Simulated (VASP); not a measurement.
NaGa:

```
Na Ga
1.0
     2.91725   -4.29792    0.00000
     2.91725    4.29792    0.00000
     0.00000    0.00000    4.49881
Na Ga
2 2
Direct
  0.67458 0.32542 0.25000
  0.32542 0.67458 0.75000
  0.05262 0.94738 0.25000
  0.94738 0.05262 0.75000
```

Base run:

| Property | Result |
| --- | --- |
| Program | VASP 6.6.1 |
| Functional | PBEsol |
| Potentials or basis | VASP PAW PBE potentials, release 64 (Na_pv, Ga_d) |
| Cutoff | 500 eV |
| k mesh | 5 × 5 × 5 |
| Occupations | fermi-dirac, width 0.1 eV |
| Spin | no spin polarisation |

Its results: band gap on the k mesh zero (bands 20 and 21 overlap by 0.87 eV); pressure -1.0 GPa; largest force 0.066 eV/Å.

Problem. The run is repeated on the same cell with these changes: functional from PBEsol to BLYP. What comes out?

Solution. Band gap on the k mesh zero (bands 20 and 21 overlap by 0.81 eV); pressure 1.0 GPa; largest force 0.221 eV/Å.

BLYP binds less tightly than PBEsol, so the same cell stands under more pressure.

Caveats: the PAW data sets were made with another functional, which shifts forces and pressure a little.

Wall time of the runs with 4 atoms in the input: PBEsol single point, 29 s; BLYP single point, 50 s. They ran on one MPI rank of Intel Xeon 8481C. Launch command: `mpirun -np 1 vasp_std > vasp.out`. This isn't a like-for-like benchmark. The hosts were shared with other jobs, which can slow a run.
